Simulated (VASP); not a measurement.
# Ta8O21 (a cell with a defect) in VASP: a series of runs

Runs on Ta8O21 (a cell with a defect). Level: PBEsol. Tasks: single point.

Program: VASP 6.6.1. These are calculated values, not measurements. Logs are shortened: lines on timing, memory, paths and dates and some standing lists are left out, and cuts for length are marked.

## (1) The cell of the first run

The cell holds a defect, 29 atoms: a = 12.505 Å, b = 6.727 Å, c = 13.272 Å, α = 68.64°, β = 30.07°, γ = 81.29°.

## (2) Single point, PBEsol

File INCAR:

```
ALGO = Normal
EDIFF = 1E-6
ENCUT = 520
GGA = PS
GGA_COMPAT = F
ISIF = 2
ISMEAR = -1
LASPH = T
LCHARG = F
LREAL = F
LWAVE = F
NBANDS = 127
NELM = 120
PREC = Accurate
SIGMA = 0.01
```

File KPOINTS:

```
k-points
0
Gamma
  1 1 1
```

File POSCAR:

```
Ta8O21
1.0
    0.0000000000     11.9846651800      3.5696847700
    5.7020527300      0.0000000000      3.5696847700
    5.7020527300     11.9846651800      0.0000000000
Ta O
8 21
Direct
    0.1224296226      0.3838052739      0.7262556638
    0.6144467077      0.8633238351      0.2438181538
    0.3852528980      0.1186182043      0.7613196422
    0.8750306644      0.6017070140      0.2751977143
    0.2342666683      0.2234342507      0.4001916904
    0.7481865316      0.7169800971      0.9032155478
    0.2323574625      0.2631168199      0.1241466981
    0.7281178102      0.7487717024      0.6306918650
    0.3029833740      0.6965516634      0.5504848578
    0.8476616207      0.1451871120      0.0306229072
    0.1360086575      0.8546950679      0.9783721616
    0.6838695783      0.3079675804      0.4428223899
    0.4401964610      0.5327519151      0.1775059853
    0.9366460439      0.0295664433      0.7099125127
    0.0340444370      0.9568901211      0.3351863203
    0.5418097422      0.4355031649      0.8625153471
    0.5007415937      0.1067739545      0.2230797121
    0.9138057305      0.5281400803      0.8067946109
    0.0974848664      0.4556659375      0.1496209940
    0.5403558394      0.9018398534      0.7186306048
    0.2334832109      0.2901383749      0.5413663874
    0.6957286193      0.7328613904      0.0920043593
    0.3302993975      0.2094687120      0.9137192526
    0.7885381361      0.6443727033      0.4654555112
    0.2724545572      0.2937962830      0.7295841164
    0.6951660964      0.7232661536      0.3152226644
    0.1441323419      0.2815178479      0.3317925099
    0.7521312665      0.7846654967      0.7463826036
    0.3412309092      0.9969287065      0.2909294295
```

Potentials or basis: VASP PAW PBE potentials, release 64 (Ta_pv, O).

The run is started by

```bash
$ cat potpaw_PBE.64/Ta_pv/POTCAR potpaw_PBE.64/O/POTCAR > POTCAR
$ mpirun -np 1 vasp_gam > vasp.out
```

OUTCAR:

```text
EDIFF = 1E-6
   ENCUT = 520
   GGA = PS
   ISIF = 2
   ISMEAR = -1
   LASPH = T
   LREAL = F
   NELM = 120
   PREC = Accurate

 ion  position               nearest neighbor table
   1  0.122  0.384  0.726-  21 1.82  10 1.90  25 1.92   9 1.93  18 2.01   2 3.47
   2  0.614  0.863  0.244-  22 1.83  26 1.88   9 1.89  10 1.90  17 2.10   1 3.47
   3  0.385  0.119  0.761-  23 1.82  11 1.89  12 1.91  25 1.93  20 2.01   4 3.47
   4  0.875  0.602  0.275-  24 1.83  12 1.90  11 1.90  26 1.92  19 1.95   3 3.47
   5  0.234  0.223  0.400-  14 1.88  27 1.90  13 1.92  29 1.96  17 2.06  21 2.07   6 3.55   7 3.60
                             6 3.60
   6  0.748  0.717  0.903-  18 1.83  13 1.87  14 1.91  28 1.92  22 2.01   5 3.55   5 3.60
   7  0.232  0.263  0.124-  19 1.82  16 1.88  15 1.89  27 1.94  23 2.03   8 3.50   5 3.60
   8  0.728  0.749  0.631-  20 1.83  28 1.90  15 1.91  16 1.92  24 1.99   7 3.50
   9  0.303  0.697  0.550-   2 1.89   1 1.93
  10  0.848  0.145  0.031-   2 1.90   1 1.90
  11  0.136  0.855  0.978-   3 1.89   4 1.90
  12  0.684  0.308  0.443-   4 1.90   3 1.91
  13  0.440  0.533  0.178-   6 1.87   5 1.92
  14  0.937  0.030  0.710-   5 1.88   6 1.91
  15  0.034  0.957  0.335-   7 1.89   8 1.91
  16  0.542  0.436  0.863-   7 1.88   8 1.92
  17  0.501  0.107  0.223-  29 1.48   5 2.06   2 2.10
  18  0.914  0.528  0.807-   6 1.83   1 2.01
  19  0.097  0.456  0.150-   7 1.82   4 1.95
  20  0.540  0.902  0.719-   8 1.83   3 2.01
  21  0.233  0.290  0.541-   1 1.82   5 2.07
  22  0.696  0.733  0.092-   2 1.83   6 2.01
  23  0.330  0.209  0.914-   3 1.82   7 2.03
  24  0.789  0.644  0.465-   4 1.83   8 1.99
  25  0.272  0.294  0.730-   1 1.92   3 1.93
  26  0.695  0.723  0.315-   2 1.88   4 1.92
  27  0.144  0.282  0.332-   5 1.90   7 1.94
  28  0.752  0.785  0.746-   8 1.90   6 1.92
  29  0.341  0.997  0.291-  17 1.48   5 1.96

  LATTYP: Found a face centered orthorhombic cell.
 ALAT       =     7.1393695400
 B/A-ratio  =     1.5973546958
 C/A-ratio  =     3.3573455227

  Lattice vectors:

 A1 = (   5.7020527300,  11.9846651800,   0.0000000000)
 A2 = (   0.0000000000,  11.9846651800,   3.5696847700)
 A3 = (   5.7020527300,   0.0000000000,   3.5696847700)

Analysis of symmetry for initial positions (statically):
=====================================================================
 Subroutine PRICEL returns:
 Original cell was already a primitive cell.

 Routine SETGRP: Setting up the symmetry group for a
 face centered orthorhombic supercell.

 Subroutine GETGRP returns: Found  1 space group operations
 (whereof  1 operations were pure point group operations)
 out of a pool of  8 trial point group operations.

The static configuration has the point symmetry C_1 .

Analysis of symmetry for dynamics (positions and initial velocities):
=====================================================================
 Subroutine PRICEL returns:
 Original cell was already a primitive cell.

 Routine SETGRP: Setting up the symmetry group for a
 face centered orthorhombic supercell.

 Subroutine GETGRP returns: Found  1 space group operations
 (whereof  1 operations were pure point group operations)
 out of a pool of  8 trial point group operations.

The dynamic configuration has the point symmetry C_1 .

 Subroutine INISYM returns: Found  1 space group operations
 (whereof  1 operations are pure point group operations),
 and found     1 'primitive' translations

----------------------------------------------------------------------------------------

                                     Primitive cell

  volume of cell :     487.8845

  direct lattice vectors                    reciprocal lattice vectors
     0.000000000 11.984665180  3.569684770    -0.087687719  0.041719981  0.140068390
     5.702052730  0.000000000  3.569684770     0.087687719 -0.041719981  0.140068390
     5.702052730 11.984665180  0.000000000     0.087687719  0.041719981 -0.140068390

  length of vectors
    12.504992956  6.727262050 13.271985715     0.170437223  0.170437223  0.170437223

  position of ions in fractional coordinates (direct lattice)
     0.122429623  0.383805274  0.726255664
     0.614446708  0.863323835  0.243818154
     0.385252898  0.118618204  0.761319642
     0.875030664  0.601707014  0.275197714
     0.234266668  0.223434251  0.400191690
     0.748186532  0.716980097  0.903215548
[... 21 lines left out ...]
     0.752131267  0.784665497  0.746382604
     0.341230909  0.996928707  0.290929429

  ion indices of the primitive-cell ions
   primitive index   ion index
                 1           1
                 2           2
                 3           3
                 4           4
                 5           5
                 6           6
[... 21 lines left out ...]
                28          28
                29          29

----------------------------------------------------------------------------------------

 KPOINTS: k-points

Automatic generation of k-mesh.
 Grid dimensions read from file:
 generate k-points for:    1    1    1

 Generating k-lattice:

  Cartesian coordinates                     Fractional coordinates (reciprocal lattice)
    -0.087687719  0.041719981  0.140068390     1.000000000 -0.000000000 -0.000000000
     0.087687719 -0.041719981  0.140068390     0.000000000  1.000000000  0.000000000
     0.087687719  0.041719981 -0.140068390     0.000000000  0.000000000  1.000000000

  Length of vectors
     0.170437223  0.170437223  0.170437223

  Shift w.r.t. Gamma in fractional coordinates (k-lattice)
     0.000000000  0.000000000  0.000000000

 Subroutine IBZKPT returns following result:
 ===========================================

 Found      1 irreducible k-points:

 Following reciprocal coordinates:
            Coordinates               Weight
  0.000000  0.000000  0.000000      1.000000
   k-points           NKPTS =      1   k-points in BZ     NKDIM =      1   number of bands    NBANDS=    127
   number of dos      NEDOS =    301   number of ions     NIONS =     29
   total plane-waves  NPLWV = 480000
   dimension x,y,z NGX =    96 NGY =   50 NGZ =  100
   dimension x,y,z NGXF=   192 NGYF=  100 NGZF=  200
   ions per type =               8  21
   NGX,Y,Z   is equivalent  to a cutoff of  12.76, 12.36, 12.53 a.u.
   NGXF,Y,Z  is equivalent  to a cutoff of  25.53, 24.71, 25.05 a.u.
 SYSTEM =  unknown system
   PREC   = accura    normal or accurate (medium, high low for compatibility)
   ISTART =      0    job   : 0-new  1-cont  2-samecut
   ICHARG =      2    charge: 1-file 2-atom 10-const
   ISPIN  =      1    spin polarized calculation?
   LNONCOLLINEAR =      F non collinear calculations
   LSORBIT =      F    spin-orbit coupling
   LASPH  =      T    aspherical Exc in radial PAW
   ENCUT  =  520.0 eV  38.22 Ry    6.18 a.u.  23.25 12.51 24.68*2*pi/ulx,y,z
   NELM   =    120;   NELMIN=  2; NELMDL= -5     # of ELM steps
   EDIFF  = 0.1E-05   stopping-criterion for ELM
   LREAL  =      F    real-space projection
   EDIFFG = 0.1E-04   stopping-criterion for IOM
   NSW    =      0    number of steps for IOM
   IBRION =     -1    ionic relax: 0-MD 1-quasi-New 2-CG
   NFREE  =      0    steps in history (QN), initial steepest desc. (CG)
   ISIF   =      2    stress and relaxation
   ISYM   =      2    0-nonsym 1-usesym 2-fastsym
   POTIM  = 0.5000    time-step for ionic-motion
   TEBEG  =    0.0;   TEEND  =   0.0 temperature during run
   PSTRESS=    0.0 pullay stress
   NELECT =     214.0000    total number of electrons
   NUPDOWN=      -1.0000    fix difference up-down
   EMIN   =  10.00;   EMAX   =-10.00  energy-range for DOS
   EFERMI =   0.00;   METHOD = LEGACY
   ISMEAR =    -1;   SIGMA  =   0.01  broadening in eV -4-tet -1-fermi 0-gaus
   EFERMI_NEDOS =   21; number of points for ismear=-14 and -15
   IALGO  =     38    algorithm
   IMIX   =      4    mixing-type and parameters
     AMIX     =   0.40;   BMIX     =  1.00
     AMIX_MAG =   1.60;   BMIX_MAG =  1.00
  volume/ion in A,a.u.               =      16.82       113.53
  Fermi-wavevector in a.u.,A,eV,Ry     =   1.243866  2.350567 21.050985  1.547204
  Thomas-Fermi vector in A             =   2.378158
   LORBIT       =      0    0 simple, 1 ext, 2 COOP (PROOUT), +10 PAW based schemes
   GGA     = PS    functional components
   LHFCALC =     F    Hartree Fock is set to
   AEXX    =    0.0000 exact exchange contribution
   IVDW    =     0    specifies the selected vdW correction
   LEPSILON=     F    determine dielectric tensor
   LRPA    =     F    only Hartree local field effects (RPA)
 non-spin polarized calculation
  energy-cutoff  :      520.00
  volume of cell :      487.88
 maximum number of plane-waves:      6579
 NGX is ok and might be reduce to    96

 number of electron     213.9999995 magnetization

 Free energy of the ion-electron system (eV)
  ---------------------------------------------------
  ext. energy  EPLUGINS =         0.00000000
  ---------------------------------------------------
  free energy    TOTEN  =      -286.75403264 eV

  energy without entropy =     -286.75403264  energy(sigma->0) =     -286.75403264

 E-fermi :  -0.2957     XC(G=0):  -8.7786

 val. band max:       -0.5379575484   @ k =   0.0000   0.0000   0.0000
 cond. band min:       2.5519788436   @ k =   0.0000   0.0000   0.0000
 fundamental gap:      3.0899363919
 Fermi energy:        -0.2956503982

 k-point     1 :       0.0000    0.0000    0.0000
  band No.  band energies     occupation
      1     -34.8805      2.00000
      2     -34.7778      2.00000
      3     -34.7617      2.00000
      4     -34.7135      2.00000
      5     -34.7049      2.00000
      6     -34.6946      2.00000
[... 111 lines left out ...]
    118       4.2212      0.00000
    119       4.2626      0.00000
 [bands above 119 left out]

------------------------ aborting loop because EDIFF is reached ----------------------------------------

  FORCE on cell =-STRESS in cart. coord.  units (eV):
  Direction    XX          YY          ZZ          XY          YZ          ZX
  --------------------------------------------------------------------------------------
  -------------------------------------------------------------------------------------
  Total        5.6665933      4.9278518     17.7942416     -1.9839976      0.9916504     -0.7679859
  in kB       18.6086827     16.1827089     58.4350026     -6.5153047      3.2565082     -2.5220101
  external PRESSURE =      31.0754647 kB  Pullay stress =       0.0000000 kB

 VOLUME and BASIS-vectors are now :
 -----------------------------------------------------------------------------
  energy-cutoff  :      520.00
  volume of cell :      487.88
      direct lattice vectors                 reciprocal lattice vectors
     0.000000000 11.984665180  3.569684770    -0.087687719  0.041719981  0.140068390
     5.702052730  0.000000000  3.569684770     0.087687719 -0.041719981  0.140068390
     5.702052730 11.984665180  0.000000000     0.087687719  0.041719981 -0.140068390

 POSITION                                       TOTAL-FORCE (eV/Angst)
 -----------------------------------------------------------------------------------
      6.32963     10.17121      1.80710         0.130578      0.023667     -0.001478
      6.31298     10.28602      5.27518         0.125442     -0.005063      0.026192
      5.01745     13.74129      1.79866        -0.115794     -0.039721     -0.012681
      5.00016     13.78510      5.27149        -0.066533     -0.050117      0.024628
      3.55595      7.60377      1.63385         0.110644      0.055765      0.020654
      9.23844     19.79150      5.23018         0.112093      0.002390      0.030413
[... 21 lines left out ...]
      8.73012     17.95919      5.48588         0.025372      0.005250      0.030457
      7.34344      7.57623      4.77681        -0.183444     -0.218766     -0.209603
 -----------------------------------------------------------------------------------
    total drift:                                0.001446     -0.001836      0.000763

  FREE ENERGIE OF THE ION-ELECTRON SYSTEM (eV)
  ---------------------------------------------------
  free  energy   TOTEN  =      -286.7540326449 eV

  energy  without entropy=     -286.7540326449  energy(sigma->0) =     -286.75403264
```

It took 1.9 min on 1 thread of Intel Xeon 8481C, shared host; peak memory 0.87 GiB.

Results:

| Property | Result |
| --- | --- |
| Free energy | -286.7540 eV |
| Pressure | 3.1 GPa |
| Largest force | 0.354 eV/Å |

Forces on the atoms (eV/Å):
```
Ta   0.131  0.024 -0.001
Ta   0.125 -0.005  0.026
Ta  -0.116 -0.040 -0.013
Ta  -0.067 -0.050  0.025
Ta   0.111  0.056  0.021
Ta   0.112  0.002  0.030
Ta  -0.120  0.044 -0.012
Ta  -0.122  0.033  0.008
O    0.099 -0.005 -0.024
O    0.043  0.033  0.021
O   -0.026 -0.047 -0.012
O   -0.092 -0.036 -0.015
O    0.059 -0.039 -0.023
O    0.081  0.008 -0.023
O   -0.056  0.007 -0.021
O   -0.054  0.073  0.027
O   -0.007  0.225  0.201
O   -0.139  0.048 -0.012
O    0.079 -0.094  0.037
O    0.114 -0.097 -0.017
O   -0.160 -0.070  0.015
O   -0.141 -0.051 -0.025
O    0.126  0.106  0.014
O    0.091  0.090 -0.025
O    0.012  0.012  0.027
O    0.010  0.040 -0.029
O    0.065 -0.052 -0.019
O    0.025  0.005  0.030
O   -0.183 -0.219 -0.210
```

Caveat: the k points lie up to 1.07 Å⁻¹ apart, too coarse for converged energies, forces and pressures; the PAW data sets were made with another functional, which shifts forces and pressure a little; spin-orbit coupling is left out, which moves the levels of the heavy elements.

## (3) Single point, PBEsol

File INCAR:

```
SYSTEM = Ta8O21
PREC     = Accurate       ! precision mode
ENCUT    = 520            ! plane-wave cutoff, eV
EDIFF    = 1E-6           ! SCF threshold, eV
ISMEAR   = -1             ! smearing method
SIGMA    = 0.01           ! smearing width, eV
LREAL    = .False.        ! projectors in reciprocal space
LASPH    = .True.         ! aspherical terms in the spheres
NELM     = 120            ! most SCF steps
ALGO     = Normal         ! electronic algorithm
ISIF     = 2              ! what is computed and relaxed
LWAVE    = .False.        ! write WAVECAR
LCHARG   = .False.        ! write CHGCAR
GGA      = PS             ! functional
NBANDS   = 127            ! bands
GGA_COMPAT= .False.
```

File KPOINTS:

```
Automatic mesh
0
Gamma
  1 1 1
  0 0 0
```

File POSCAR:

```
Ta8O21
1.0
    0.0000000000     11.9846651800      3.5696847700
    5.7020527300      0.0000000000      3.5696847700
    5.7020527300     11.9846651800      0.0000000000
Ta O
8 21
Direct
    0.1115278503      0.3877277185      0.7369816281
    0.5989800812      0.8593797840      0.2552863373
    0.3841316918      0.1138226416      0.7582315528
    0.8707276163      0.5938767779      0.2753919284
    0.2530202402      0.2347522418      0.3889271889
    0.7420953213      0.7220115500      0.9038431095
    0.2336974790      0.2553305760      0.1179702511
    0.7241354016      0.7455033307      0.6289280138
    0.2889716618      0.6970218437      0.5710523643
    0.8542640855      0.1261485351      0.0240977079
    0.1323556485      0.8480617344      0.9798394608
    0.6887721402      0.2934804188      0.4389266980
    0.4274327811      0.5477356790      0.1721918970
    0.9569685830      0.0219035655      0.6906447382
    0.0271866963      0.9518919129      0.3267868972
    0.5464693297      0.4302438046      0.8504616441
    0.4710027521      0.1361040766      0.3074256696
    0.8911269811      0.5220286125      0.8351885804
    0.0899971067      0.4560219749      0.1693994599
    0.5283135367      0.8955813805      0.7334519589
    0.2157372767      0.3355226038      0.5411865809
    0.6603338781      0.7346111439      0.1110023971
    0.3252963822      0.2201837163      0.9070317453
    0.7622774114      0.6496237297      0.4739942555
    0.2811407893      0.2875536840      0.7154738696
    0.6953385709      0.6985326869      0.3036078177
    0.1823894692      0.2232611955      0.3070476499
    0.7646950221      0.7797954176      0.7315343452
    0.4668779890      1.0696209887      0.2146621189
```

Potentials or basis: VASP PAW PBE potentials, release 64 (Ta_pv, O).

The run is started by

```bash
$ cat potpaw_PBE.64/Ta_pv/POTCAR potpaw_PBE.64/O/POTCAR > POTCAR
$ mpirun -np 1 vasp_gam > vasp.out
```

Wall time 2.5 min (1 thread of Intel Xeon 8481C, shared host); peak memory 0.88 GiB.

The run converged. Its results:

```yaml
Free_energy: -286.7883 eV
Pressure: 3.8 GPa
Largest_force: 0.407 eV/Å
```

Forces in eV/Å, atoms in the order of the input:
```
Ta   0.155  0.067 -0.020
Ta   0.115 -0.024  0.028
Ta  -0.134 -0.037 -0.023
Ta  -0.109 -0.052  0.027
Ta   0.097 -0.011 -0.009
Ta   0.130 -0.046  0.025
Ta  -0.134  0.018 -0.006
Ta  -0.130  0.023 -0.003
O    0.102  0.024 -0.017
O    0.023  0.033 -0.004
O   -0.048 -0.045 -0.004
O   -0.102 -0.033 -0.012
O    0.081 -0.074  0.007
O    0.044 -0.012 -0.008
O   -0.072 -0.007 -0.011
O   -0.079  0.045  0.013
O    0.216  0.341  0.056
O   -0.120  0.077 -0.024
O    0.110 -0.050  0.017
O    0.122 -0.079 -0.019
O   -0.112 -0.127  0.020
O   -0.096 -0.067 -0.024
O    0.129  0.072  0.010
O    0.128  0.062 -0.016
O   -0.012 -0.007  0.020
O   -0.031  0.024 -0.028
O   -0.024  0.015 -0.028
O    0.009  0.012  0.022
O   -0.259 -0.141  0.014
```

Stress tensor (GPa, compression positive):
```
 4.04 -0.13 -0.16
-0.13  1.89  0.10
-0.16  0.10  5.38
```

Levels at points of the mesh, in eV from the Fermi level:
| k point | band 104 | band 105 | band 106 | band 107 | band 108 | band 109 | band 110 | band 111 |
| --- | --- | --- | --- | --- | --- | --- | --- | --- |
| (0.00, 0.00, 0.00) | -0.86 | -0.56 | -0.36 | -0.31 | 3.04 | 3.15 | 3.35 | 3.46 |

Caveat: the k points lie up to 1.07 Å⁻¹ apart, too coarse for converged energies, forces and pressures; the PAW data sets were made with another functional, which shifts forces and pressure a little; spin-orbit coupling is left out, which moves the levels of the heavy elements.
